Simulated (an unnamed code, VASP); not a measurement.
**Two plane-wave programs on HfHO2**

```
Hf O H
1.0
     3.24292    0.00000    0.00000
    -1.62146    2.80845    0.00000
     0.00000    0.00000   18.94708
Hf O H
1 2 1
Cartesian
  0.0000 0.0000 4.9735
  0.0000 1.8723 5.9471
  1.6215 0.9361 4.0000
  0.5405 1.5602 7.5971
```

Alike in both runs: task single point; functional PBE; dispersion D3(BJ); k mesh 9 × 9 × 1; occupations gaussian, width 0.05 eV; collinear spin.

```csv
,VASP,unnamed code
version,VASP 6.6.1,unnamed code
potentials or method,"VASP PAW PBE potentials, release 64 (Hf_pv, O, H)","scalar-relativistic, plane waves, PAW"
plane-wave cutoff (eV),520,420
valence electrons in the cell,23,39
```

```tsv
	VASP	unnamed code	unnamed code less VASP
gap on the k mesh at the Fermi level (eV)	1.56	1.55	-0.009
least direct gap on the mesh (eV)	1.75	1.77	+0.021
rms of the force components (eV/Å)	0.313	0.275	-0.0376
net moment per atom (μB)	0.25	0.25	0.000
size of the moment on the site where the two differ most (μB)	0.35	0.52	+0.170
```

Site moments also hang on the region over which each program counts them. Atom by atom the forces differ by 0.081 eV/Å (rms over components). VASP's potentials hold 23 valence electrons a cell and the unnamed code's 39, so a difference there can come from the potentials and not from the codes. The unnamed code's warnings: stability check not made.

Spin-orbit coupling is off throughout.

Run times:

|  | VASP | unnamed code |
| --- | --- | --- |
| wall time | not given | 28 s |
| run on | 1 core | 1 thread |
| processor | virtual AMD Turin | Arm Neoverse V2 |
| launch command | `mpirun -np 1 vasp_std > vasp.out` | `dft run input.yaml --threads 1 --pin off --max-ram 3072MiB --backend cpu --events-out ev --progress --plain --runs-dir out` |

Each run was timed once on a host shared with other jobs, which can slow it. A run may also have computed things that aren't shown. The unnamed code was a development build.
